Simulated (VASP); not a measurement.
# ScAl3 (Pm-3m) in VASP: further runs, part 2 of 2

VASP 6.6.1. Earlier steps stand in the parts before.

### Step 3. Relaxation of cell and atoms, PBE+D3(BJ)

This run uses another cell than the first one, of 17.08 Å³/atom.

INCAR reads:

```
SYSTEM = ScAl3
  PREC = Accurate
  ENCUT = 600
  EDIFF = 1E-7
  ISMEAR = 0
  SIGMA = 0.1
  LREAL = .FALSE.
  LASPH = .TRUE.
  NELM = 80
  ALGO = Normal
  ISIF = 3
  LWAVE = .FALSE.
  LCHARG = .FALSE.
  GGA = PE
  IVDW = 12
  IBRION = 2
  NSW = 100
  EDIFFG = -0.005
```

KPOINTS reads:

```
regular mesh
0
G
  10 10 10
  0 0 0
```

POSCAR reads:

```
ScAl3
1.0
    4.0878065700      0.0000000000      0.0000000000
    0.0000000000      4.0878065700      0.0000000000
    0.0000000000      0.0000000000      4.0878065700
Sc Al
1 3
Direct
    0.0000000000      0.0000000000      0.0000000000
    0.5000000000      0.0000000000      0.5000000000
    0.0000000000      0.5000000000      0.5000000000
    0.5000000000      0.5000000000      0.0000000000
```

Potentials or basis: VASP PAW PBE potentials, release 64 (Sc_sv, Al).

Launch:

```
> cat potpaw_PBE.64/Sc_sv/POTCAR potpaw_PBE.64/Al/POTCAR > POTCAR
> mpirun -np 1 vasp_std > vasp.out
```

OUTCAR:

```text
SYSTEM = ScAl3
   PREC = Accurate
   ENCUT = 600
   EDIFF = 1E-7
   ISMEAR = 0
   LREAL = .FALSE.
   LASPH = .TRUE.
   NELM = 80
   ISIF = 3
   GGA = PE
   IVDW = 12
   IBRION = 2
   NSW = 100
   EDIFFG = -0.005
 IVDW          = 12

 ion  position               nearest neighbor table
   1  0.000  0.000  0.000-   2 2.89   3 2.89   4 2.89   2 2.89   3 2.89   3 2.89   4 2.89   3 2.89
                             2 2.89   4 2.89   2 2.89   4 2.89
   2  0.500  0.000  0.500-   1 2.89   3 2.89   4 2.89   1 2.89   4 2.89   3 2.89   4 2.89   4 2.89
                             1 2.89   3 2.89   1 2.89   3 2.89
   3  0.000  0.500  0.500-   1 2.89   2 2.89   4 2.89   1 2.89   4 2.89   1 2.89   2 2.89   1 2.89
                             2 2.89   4 2.89   4 2.89   2 2.89
   4  0.500  0.500  0.000-   1 2.89   2 2.89   3 2.89   2 2.89   3 2.89   1 2.89   2 2.89   2 2.89
                             1 2.89   3 2.89   3 2.89   1 2.89

  LATTYP: Found a simple cubic cell.
 ALAT       =     4.0878065700

  Lattice vectors:

 A1 = (   4.0878065700,   0.0000000000,   0.0000000000)
 A2 = (   0.0000000000,   4.0878065700,   0.0000000000)
 A3 = (   0.0000000000,   0.0000000000,   4.0878065700)

Analysis of symmetry for initial positions (statically):
=====================================================================
 Subroutine PRICEL returns:
 Original cell was already a primitive cell.

 Routine SETGRP: Setting up the symmetry group for a
 simple cubic supercell.

 Subroutine GETGRP returns: Found 48 space group operations
 (whereof 48 operations were pure point group operations)
 out of a pool of 48 trial point group operations.

The static configuration has the point symmetry O_h .

Analysis of symmetry for dynamics (positions and initial velocities):
=====================================================================
 Subroutine PRICEL returns:
 Original cell was already a primitive cell.

 Routine SETGRP: Setting up the symmetry group for a
 simple cubic supercell.

 Subroutine GETGRP returns: Found 48 space group operations
 (whereof 48 operations were pure point group operations)
 out of a pool of 48 trial point group operations.

The dynamic configuration has the point symmetry O_h .

 Subroutine INISYM returns: Found 48 space group operations
 (whereof 48 operations are pure point group operations),
 and found     1 'primitive' translations

[... 119 lines left out ...]
  volume/ion in A,a.u.               =      17.08       115.24
  Fermi-wavevector in a.u.,A,eV,Ry     =   1.087079  2.054282 16.078563  1.181741
  Thomas-Fermi vector in A             =   2.223230
   LORBIT       =      0    0 simple, 1 ext, 2 COOP (PROOUT), +10 PAW based schemes
   GGA     = PE    functional components
   LHFCALC =     F    Hartree Fock is set to
   AEXX    =    0.0000 exact exchange contribution
   IVDW    =    12    specifies the selected vdW correction
   LEPSILON=     F    determine dielectric tensor
   LRPA    =     F    only Hartree local field effects (RPA)
 conjugate gradient relaxation of ions
 non-spin polarized calculation
 Gauss-broadening in eV      SIGMA  =   0.10
  energy-cutoff  :      600.00
  volume of cell :       68.31
 maximum number of plane-waves:      2301
 NGX is ok and might be reduce to    36

--------------------------------------- Ionic step        1  -------------------------------------------

 number of electron      20.0000002 magnetization

 Free energy of the ion-electron system (eV)
  ---------------------------------------------------
  ext. energy  EPLUGINS =         0.00000000
  ---------------------------------------------------
  free energy    TOTEN  =       -19.29800865 eV

  energy without entropy =      -19.29210292  energy(sigma->0) =      -19.29505579

------------------------ aborting loop because EDIFF is reached ----------------------------------------

 Edisp (eV)   -1.51608

 E8    (eV) :    -0.6964
[... 75 lines left out ...]
--------------------------------------- Ionic step        3  -------------------------------------------

 number of electron      20.0000004 magnetization

 Free energy of the ion-electron system (eV)
  ---------------------------------------------------
  ext. energy  EPLUGINS =         0.00000000
  ---------------------------------------------------
  free energy    TOTEN  =       -19.26802243 eV

  energy without entropy =      -19.26277213  energy(sigma->0) =      -19.26539728

 E-fermi :   7.5497     XC(G=0): -10.5269

 val. band max:        7.5163170162   @ k =   0.5000   0.1000   0.1000
 cond. band min:       7.5522262056   @ k =   0.3000   0.0000   0.0000
 fundamental gap:      0.0359091894
 Fermi energy:         7.5496719231

 k-point     1 :       0.0000    0.0000    0.0000
  band No.  band energies     occupation
      1     -41.3406      2.00000
      2     -20.0554      2.00000
      3     -20.0554      2.00000
      4     -20.0554      2.00000
      5      -2.6495      2.00000
      6       4.8771      2.00000
      7       4.8771      2.00000
      8       5.7013      2.00000
      9       5.7013      2.00000
     10       5.7013      2.00000
     11       8.7894      0.00000
     12       8.8549      0.00000
     13       8.8549      0.00000
     14       8.8549      0.00000
[... 377 lines left out ...]
      1     -41.3393      2.00000
      2     -20.0789      2.00000
      3     -20.0568      2.00000
      4     -20.0564      2.00000
      5      -1.6425      2.00000
      6       1.9275      2.00000
      7       4.5526      2.00000
      8       5.1436      2.00000
      9       6.3138      2.00000
     10       7.7644      0.00240
     11       8.1832      0.00000
     12       8.5913      0.00000
     13       9.5357      0.00000
     14      10.3098      0.00000

 [... further k-points ...]

------------------------ aborting loop because EDIFF is reached ----------------------------------------

 Edisp (eV)   -1.56145

 E8    (eV) :    -0.7176
[... 27 lines left out ...]
  FREE ENERGIE OF THE ION-ELECTRON SYSTEM (eV)
  ---------------------------------------------------
  free  energy   TOTEN  =       -20.8294725193 eV

  energy  without entropy=      -20.8242222242  energy(sigma->0) =      -20.82684737

 reached required accuracy - stopping structural energy minimisation
```

CONTCAR:

```text
ScAl3
   1.00000000000000
     4.0493929716154762    0.0000000000000000   -0.0000000000000000
     0.0000000000000000    4.0493929716154762   -0.0000000000000000
    -0.0000000000000000    0.0000000000000000    4.0493929716154762
  Sc              Al
     1     3
Direct
     0.0000000000000000    0.0000000000000000    0.0000000000000000
     0.5000000000000000    0.0000000000000000    0.5000000000000000
     0.0000000000000000    0.5000000000000000    0.5000000000000000
     0.5000000000000000    0.5000000000000000    0.0000000000000000

  0.00000000E+00  0.00000000E+00  0.00000000E+00
  0.00000000E+00  0.00000000E+00  0.00000000E+00
  0.00000000E+00  0.00000000E+00  0.00000000E+00
  0.00000000E+00  0.00000000E+00  0.00000000E+00
```

It took 2 min on 1 thread of Intel Xeon 6975P-C, shared host; peak memory 0.27 GiB.

What came out:

```
Free energy                           : -20.8295 eV
Relaxed volume                        : 16.60 Å³/atom
Relaxed cell                          : a = 4.049 Å, b = 4.049 Å, c = 4.049 Å, α = 90.00°, β = 90.00°, γ = 90.00°
Space group after relaxing (to 0.1 Å) : Pm-3m (No. 221)
Energy gained by relaxing             : 3.8 meV/atom
Ionic steps                           : 3
Pressure after relaxing               : 0.0 GPa
Band gap on the k mesh                : zero (bands 10 and 11 overlap by 4.02 eV)
Dispersion energy per atom            : -0.390 eV
```

Step by step:
```
step  energy change (eV)  largest force (eV/Å)  pressure (GPa)  volume (Å³)
   1              0.0000                0.0000           -2.52        68.31
   2             -0.0131                0.0000            1.05        65.69
   3             -0.0154                0.0000            0.00        66.40
```

Final structure:
```yaml
crystal:
  lattice:
    - [4.04939, 0.00000, 0.00000]
    - [0.00000, 4.04939, 0.00000]
    - [0.00000, 0.00000, 4.04939]
  atoms:
    - { symbol: Sc, position: [0.00000, 0.00000, 0.00000] }
    - { symbol: Al, position: [0.50000, 0.00000, 0.50000] }
    - { symbol: Al, position: [0.00000, 0.50000, 0.50000] }
    - { symbol: Al, position: [0.50000, 0.50000, 0.00000] }
```

The gap in the log of VASP goes by the Fermi energy; the results here count the filled bands.